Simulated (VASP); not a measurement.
A run of VASP 6.6.1 is set up as follows.

INCAR

```
SYSTEM = Ta2B2O
ALGO     = Normal         ! electronic algorithm
EDIFF    = 1E-7           ! SCF threshold, eV
EDIFFG   = -0.08          ! ionic threshold
ENCUT    = 600            ! plane-wave cutoff, eV
GGA      = PE             ! functional
GGA_COMPAT= .FALSE.      
IBRION   = 2              ! ionic algorithm
ISIF     = 3              ! what is computed and relaxed
ISMEAR   = 0              ! smearing method
LASPH    = .TRUE.         ! aspherical terms in the spheres
LCHARG   = .FALSE.        ! write CHGCAR
LREAL    = .FALSE.        ! projectors in reciprocal space
LWAVE    = .FALSE.        ! write WAVECAR
NELM     = 120            ! most SCF steps
NELMIN   = 4            
NSW      = 36             ! ionic steps
PREC     = Accurate       ! precision mode
SIGMA    = 0.15           ! smearing width, eV
```

KPOINTS

```
k-points
0
G
  4 4 2
  0 0 0
```

The input POSCAR:

```
Ta2B2O
1.0
    3.5381552100      0.0000000000      0.0000000000
   -1.7690776100      3.0641323000      0.0000000000
    0.0000000000      0.0000000000      6.6247493000
Ta B O
2 2 1
Direct
    0.3333333300      0.6666666700      0.7122960100
    0.3333333300      0.6666666700      0.2877039900
    0.6666666700      0.3333333300      0.5000000000
    0.0000000000      0.0000000000      0.0000000000
    0.6666666700      0.3333333300      0.0000000000
```

Potentials or basis: VASP PAW PBE potentials, release 64 (Ta_pv, B, O).

Launch:

```console
$ cat potpaw_PBE.64/Ta_pv/POTCAR potpaw_PBE.64/B/POTCAR potpaw_PBE.64/O/POTCAR > POTCAR
$ mpirun -np 1 vasp_std > vasp.out
```

Question: Predict the relaxed volume.

Answer: 11.49 Å³/atom.

Question: Estimate the space group after relaxing (to 0.1 Å).

Answer: P-6m2 (No. 187).

Final structure:
```
Ta B O
1.0
     3.23187    0.00000    0.00000
    -1.61594    2.79888    0.00000
     0.00000    0.00000    6.35005
Ta B O
2 2 1
Direct
  0.33333 0.66667 0.71745
  0.33333 0.66667 0.28255
  0.66667 0.33333 0.50000
  0.00000 0.00000 0.00000
  0.66667 0.33333 0.00000
```

Caveat: the k points lie up to 0.56 Å⁻¹ apart in the final cell; the volume moved by over 15 % at a fixed basis, so the end points are rough.

Cost: the PBE cell relaxation behind this (5 atoms in its input) took 2.1 min on one MPI rank of Intel Xeon 8481C. The host was shared with other jobs.
